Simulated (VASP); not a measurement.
# Te2Mo in VASP: single point with r2SCAN

Aim: the single point of Te2Mo with r2SCAN.

Everything below comes from runs of VASP 6.6.1. Logs are shortened: lines on timing, memory, paths and dates and some standing lists are left out, and cuts for length are marked.

## (1) The cell of the first run

The cell holds a slab with vacuum, 3 atoms: a = 3.399 Å, b = 3.272 Å, c = 15.752 Å, α = 93.44°, β = 92.40°, γ = 114.91°.

## (2) Single point, r2SCAN (atoms moved at random and the cell strained at random)

Input file POSCAR:

```
Te2Mo
1.0
    3.3929934587      0.1830866187     -0.0651081690
   -1.5379390664      2.8860932330     -0.0949809528
   -0.3204732326     -0.7248617125     15.7322148073
Te Mo
2 1
Direct
    0.3473338759      0.6770562218      0.9008341123
    0.3332908305      0.6642380908      0.1009959863
   -0.0139580398     -0.0079609793     -0.0018300986
```

Input file INCAR.step1:

```
SYSTEM = Te2Mo
  PREC = Accurate
  ENCUT = 520
  ISMEAR = 0
  SIGMA = 0.05
  LREAL = .FALSE.
  LASPH = .TRUE.
  NELM = 60
  NBANDS = 20
  GGA = PE
  ALGO = Normal
  EDIFF = 1E-4
  LWAVE = .TRUE.
  LCHARG = .FALSE.
```

Input file INCAR.step2:

```
SYSTEM = Te2Mo
  PREC = Accurate
  ENCUT = 520
  EDIFF = 1E-6
  ISMEAR = 0
  SIGMA = 0.05
  LREAL = .FALSE.
  LASPH = .TRUE.
  NELM = 60
  ALGO = Normal
  ISIF = 2
  LWAVE = .FALSE.
  LCHARG = .TRUE.
  METAGGA = R2SCAN
  LMIXTAU = .TRUE.
  LELF = .TRUE.
  LVHAR = .TRUE.
  NBANDS = 20
  ISTART = 1
```

Input file KPOINTS:

```
regular mesh
0
G
  12 12 2
  0 0 0
```

Potentials or basis: VASP PAW PBE potentials, release 64 (Te, Mo_sv).

On the command line:

```bash
> cat potpaw_PBE.64/Te/POTCAR potpaw_PBE.64/Mo_sv/POTCAR > POTCAR
> cp INCAR.step1 INCAR
> mpirun -np 1 vasp_std > vasp.out
> cp INCAR.step2 INCAR
> mpirun -np 1 vasp_std > vasp.out
```

OUTCAR:

```text
SYSTEM = Te2Mo
   PREC = Accurate
   ENCUT = 520
   EDIFF = 1E-6
   ISMEAR = 0
   LREAL = .FALSE.
   LASPH = .TRUE.
   NELM = 60
   ISIF = 2
   METAGGA = R2SCAN
   ISTART = 1

 ion  position               nearest neighbor table
   1  0.347  0.677  0.901-   3 2.40   3 2.44   3 2.67   2 3.16
   2  0.333  0.664  0.101-   3 2.47   3 2.51   3 2.68   1 3.16
   3  0.986  0.992  0.998-   1 2.40   1 2.44   2 2.47   2 2.51   1 2.67   2 2.68

  LATTYP: Found a triclinic cell.
 ALAT       =     3.2716680918
 B/A-ratio  =     1.7187794784
 C/A-ratio  =     4.8147198361
 COS(alpha) =     0.0095851313
 COS(beta)  =     0.0600244401
 COS(gamma) =     0.8363879011

  Lattice vectors:

 A1 = (   1.5379390664,  -2.8860932330,   0.0949809528)
 A2 = (   4.9309325251,  -2.7030066143,   0.0298727838)
 A3 = (  -0.3204732326,  -0.7248617125,  15.7322148073)

Analysis of symmetry for initial positions (statically):
=====================================================================
 Subroutine PRICEL returns:
 Original cell was already a primitive cell.

 Routine SETGRP: Setting up the symmetry group for a
 triclinic supercell.

 Subroutine GETGRP returns: Found  1 space group operations
 (whereof  1 operations were pure point group operations)
 out of a pool of  2 trial point group operations.

The static configuration has the point symmetry C_1 .

Analysis of symmetry for dynamics (positions and initial velocities):
=====================================================================
 Subroutine PRICEL returns:
 Original cell was already a primitive cell.

 Routine SETGRP: Setting up the symmetry group for a
 triclinic supercell.

 Subroutine GETGRP returns: Found  1 space group operations
 (whereof  1 operations were pure point group operations)
 out of a pool of  2 trial point group operations.

The dynamic configuration has the point symmetry C_1 .

 Subroutine INISYM returns: Found  1 space group operations
 (whereof  1 operations are pure point group operations),
 and found     1 'primitive' translations

----------------------------------------------------------------------------------------

                                     Primitive cell

  volume of cell :     158.1266

  direct lattice vectors                    reciprocal lattice vectors
     3.392993459  0.183086619 -0.065108169     0.286705607  0.153203967  0.012899211
    -1.537939066  2.886093233 -0.094980953    -0.017917056  0.337441185  0.015182621
[... 80 lines left out ...]
   ICHARG =      0    charge: 1-file 2-atom 10-const
   ISPIN  =      1    spin polarized calculation?
   LNONCOLLINEAR =      F non collinear calculations
   LSORBIT =      F    spin-orbit coupling
   LASPH  =      T    aspherical Exc in radial PAW
   ENCUT  =  520.0 eV  38.22 Ry    6.18 a.u.   6.32  6.08 29.29*2*pi/ulx,y,z
   NELM   =     60;   NELMIN=  2; NELMDL=  0     # of ELM steps
   EDIFF  = 0.1E-05   stopping-criterion for ELM
   LREAL  =      F    real-space projection
   EDIFFG = 0.1E-04   stopping-criterion for IOM
   NSW    =      0    number of steps for IOM
   IBRION =     -1    ionic relax: 0-MD 1-quasi-New 2-CG
   NFREE  =      0    steps in history (QN), initial steepest desc. (CG)
   ISIF   =      2    stress and relaxation
   ISYM   =      2    0-nonsym 1-usesym 2-fastsym
   POTIM  = 0.5000    time-step for ionic-motion
   TEBEG  =    0.0;   TEEND  =   0.0 temperature during run
   PSTRESS=    0.0 pullay stress
   NELECT =      26.0000    total number of electrons
   NUPDOWN=      -1.0000    fix difference up-down
   EMIN   =  10.00;   EMAX   =-10.00  energy-range for DOS
   EFERMI =   0.00;   METHOD = LEGACY
   ISMEAR =     0;   SIGMA  =   0.05  broadening in eV -4-tet -1-fermi 0-gaus
   EFERMI_NEDOS =   21; number of points for ismear=-14 and -15
   IALGO  =     38    algorithm
   IMIX   =      4    mixing-type and parameters
     AMIX     =   0.40;   BMIX     =  1.00
     AMIX_MAG =   1.60;   BMIX_MAG =  1.00
  volume/ion in A,a.u.               =      52.71       355.70
  Fermi-wavevector in a.u.,A,eV,Ry     =   0.896873  1.694844 10.944270  0.804381
  Thomas-Fermi vector in A             =   2.019386
   LORBIT       =      0    0 simple, 1 ext, 2 COOP (PROOUT), +10 PAW based schemes
   METAGGA = R2SCAN    functional components
   LHFCALC =     F    Hartree Fock is set to
   AEXX    =    0.0000 exact exchange contribution
   IVDW    =     0    specifies the selected vdW correction
   LEPSILON=     F    determine dielectric tensor
   LRPA    =     F    only Hartree local field effects (RPA)
 non-spin polarized calculation
 Gauss-broadening in eV      SIGMA  =   0.05
  energy-cutoff  :      520.00
  volume of cell :      158.13
 maximum number of plane-waves:      4288
 NGX is ok and might be reduce to    28

 number of electron      26.0000001 magnetization

 Free energy of the ion-electron system (eV)
  ---------------------------------------------------
  ext. energy  EPLUGINS =         0.00000000
  ---------------------------------------------------
  free energy    TOTEN  =       -75.64779151 eV

  energy without entropy =      -75.64779151  energy(sigma->0) =      -75.64779151

 E-fermi :   1.1114     XC(G=0):  -5.3696

 val. band max:        0.8402243299   @ k =  -0.0833   0.1667   0.0000
 cond. band min:       1.6327403939   @ k =   0.3333   0.2500   0.5000
 fundamental gap:      0.7925160641
 Fermi energy:         1.1113682974

 k-point     1 :       0.0000    0.0000    0.0000
  band No.  band energies     occupation
      1     -61.4258      2.00000
      2     -35.1031      2.00000
      3     -34.9361      2.00000
      4     -34.8011      2.00000
      5     -13.4763      2.00000
      6     -11.5132      2.00000
[... 541 lines left out ...]
     19       8.6867      0.00000
     20       8.8107      0.00000

 [... further k-points ...]
[... 5 lines left out ...]
  --------------------------------------------------------------------------------------
  -------------------------------------------------------------------------------------
  Total       13.7588445     11.6414916     18.5686210     -1.6572332      6.3202614      3.1251120
  in kB      139.4079485    117.9544152    188.1417702    -16.7914887     64.0384209     31.6643921
  external PRESSURE =     148.5013779 kB  Pullay stress =       0.0000000 kB

 VOLUME and BASIS-vectors are now :
 -----------------------------------------------------------------------------
  energy-cutoff  :      520.00
  volume of cell :      158.13
      direct lattice vectors                 reciprocal lattice vectors
     3.392993459  0.183086619 -0.065108169     0.286705607  0.153203967  0.012899211
    -1.537939066  2.886093233 -0.094980953    -0.017917056  0.337441185  0.015182621
    -0.320473233 -0.724861712 15.732214807     0.001078367  0.002671290  0.063708888

 POSITION                                       TOTAL-FORCE (eV/Angst)
 -----------------------------------------------------------------------------------
     -0.15146      1.36466     14.08519        -0.954657     -2.831713     -6.995802
      0.07693      1.90487      1.50410         1.133570      1.520217      5.085530
      1.50005      2.32011     15.54500        -0.178913      1.311496      1.910272
 -----------------------------------------------------------------------------------
    total drift:                                0.000155     -0.000412     -0.000200

  FREE ENERGIE OF THE ION-ELECTRON SYSTEM (eV)
  ---------------------------------------------------
  free  energy   TOTEN  =       -75.6477915066 eV

  energy  without entropy=      -75.6477915066  energy(sigma->0) =      -75.64779151
```

OUTCAR.step1:

```text
SYSTEM = Te2Mo
   PREC = Accurate
   ENCUT = 520
   ISMEAR = 0
   LREAL = .FALSE.
   LASPH = .TRUE.
[... 782 lines left out ...]
     -0.15146      1.36466     14.08519        -0.889996     -2.786143     -7.076061
      0.07693      1.90487      1.50410         1.163326      1.491759      5.210826
      1.50005      2.32011     15.54500        -0.273330      1.294384      1.865234
 -----------------------------------------------------------------------------------
    total drift:                                0.000284     -0.000460     -0.000068

  FREE ENERGIE OF THE ION-ELECTRON SYSTEM (eV)
  ---------------------------------------------------
  free  energy   TOTEN  =       -15.8390078708 eV

  energy  without entropy=      -15.8390078708  energy(sigma->0) =      -15.83900787
```

OSZICAR.step1:

```text
N       E                     dE             d eps       ncg     rms          rms(c)
DAV:   1     0.147322582057E+03    0.14732E+03   -0.11933E+04  7728   0.106E+03
DAV:   2    -0.803472113075E+01   -0.15536E+03   -0.15129E+03  7888   0.239E+02
DAV:   3    -0.161121446122E+02   -0.80774E+01   -0.79842E+01  7684   0.463E+01
DAV:   4    -0.162862539973E+02   -0.17411E+00   -0.17399E+00  8528   0.697E+00
DAV:   5    -0.162879530314E+02   -0.16990E-02   -0.16990E-02  7928   0.716E-01    0.236E+01
DAV:   6    -0.159522850483E+02    0.33567E+00   -0.80009E-01  6828   0.619E+00    0.108E+01
DAV:   7    -0.158726671512E+02    0.79618E-01   -0.63786E-01  6876   0.378E+00    0.312E+00
DAV:   8    -0.158408133193E+02    0.31854E-01   -0.20016E-01  6620   0.263E+00    0.125E+00
DAV:   9    -0.158415001733E+02   -0.68685E-03   -0.19232E-02  7748   0.723E-01    0.864E-01
DAV:  10    -0.158394870903E+02    0.20131E-02   -0.12086E-02  6872   0.722E-01    0.150E-01
DAV:  11    -0.158393143242E+02    0.17277E-03   -0.74422E-04  6804   0.198E-01    0.557E-02
DAV:  12    -0.158392099726E+02    0.10435E-03   -0.71012E-05  5136   0.454E-02    0.328E-02
DAV:  13    -0.158389628055E+02    0.24717E-03   -0.19055E-04  5708   0.527E-02    0.301E-02
DAV:  14    -0.158390078708E+02   -0.45065E-04   -0.13671E-05  4176   0.217E-02
   1 F= -.15839008E+02 E0= -.15839008E+02  d E =-.307931E-12
```

Run time: 22 min. Hardware: 1 thread of Intel Xeon Platinum 8375C at 2.90GHz (Ice Lake), shared host; peak memory 0.63 GiB.

Results:

```
Free energy            : -75.6478 eV
Largest force          : 7.607 eV/Å
Band gap on the k mesh : 0.79 eV (least direct gap 1.01 eV)
```

Forces on the atoms (eV/Å):
```
Te  -0.955 -2.832 -6.996
Te   1.134  1.520  5.086
Mo  -0.179  1.311  1.910
```

Caveat: the cell differs from its parent crystal (atoms moved at random and the cell strained at random); there is no dipole correction, which matters where the two faces differ; the PAW data sets were made with another functional, which shifts forces and pressure a little; spin-orbit coupling is left out, which moves the levels of the heavy elements.
